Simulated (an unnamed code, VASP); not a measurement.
# One calculation of AlGa3N4, two programs

```
Al Ga N
1.0
     4.37615    0.20335    0.20335
     0.20335    4.37615    0.20335
     0.20335    0.20335    4.37615
Al Ga N
1 3 4
Direct
  0.00000 0.00000 0.00000
  0.50000 0.50000 0.00000
  0.50000 0.00000 0.50000
  0.00000 0.50000 0.50000
  0.75481 0.75481 0.24519
  0.75481 0.24519 0.75481
  0.24519 0.75481 0.75481
  0.24519 0.24519 0.24519
```

Alike in both runs: task single point; functional LDA; k mesh 6 × 6 × 6; occupations gaussian, width 0.05 eV; no spin polarisation.

|  | VASP | unnamed code |
| --- | --- | --- |
| version | VASP 6.6.1 | unnamed code |
| potentials or method | VASP PAW LDA potentials, release 64 (Al, Ga_d, N) | scalar-relativistic, plane waves, PAW |
| plane-wave cutoff (eV) | 520 | 520 |
| valence electrons in the cell | 62 | 62 |

The unnamed code gave:

```
gap on the k mesh at the Fermi level (eV)                     : 1.95
least direct gap on the mesh (eV)                             : 1.95
pressure (GPa)                                                : 14.5
traceless stress, the component that is largest in VASP (GPa) : -19.36
rms of the force components (eV/Å)                            : 0.619
```

Q: What did VASP give for the same quantities?

A: gap on the k mesh at the Fermi level (eV): 1.95; least direct gap on the mesh (eV): 1.95; pressure (GPa): 15.7; traceless stress, the component that is largest in VASP (GPa): -19.67; rms of the force components (eV/Å): 0.654.

The unnamed code warns that its potentials were made for another functional, while VASP's fit it. LDA's correlation is that of Perdew and Zunger in VASP and of Perdew and Wang (1992) in the unnamed code. Atom by atom the forces differ by 0.036 eV/Å (rms over components).

How long it took:

- unnamed code: 6.9 s of wall time on 2 threads of an Arm Neoverse V2, started by `dft run input.yaml --threads 2 --pin off --max-ram 4096MiB --backend cpu --events-out ev --progress --plain --runs-dir out`.

Each time is that of a single run on a shared host, so it is rough. A time includes anything else that the run computed. The unnamed code was a development build.
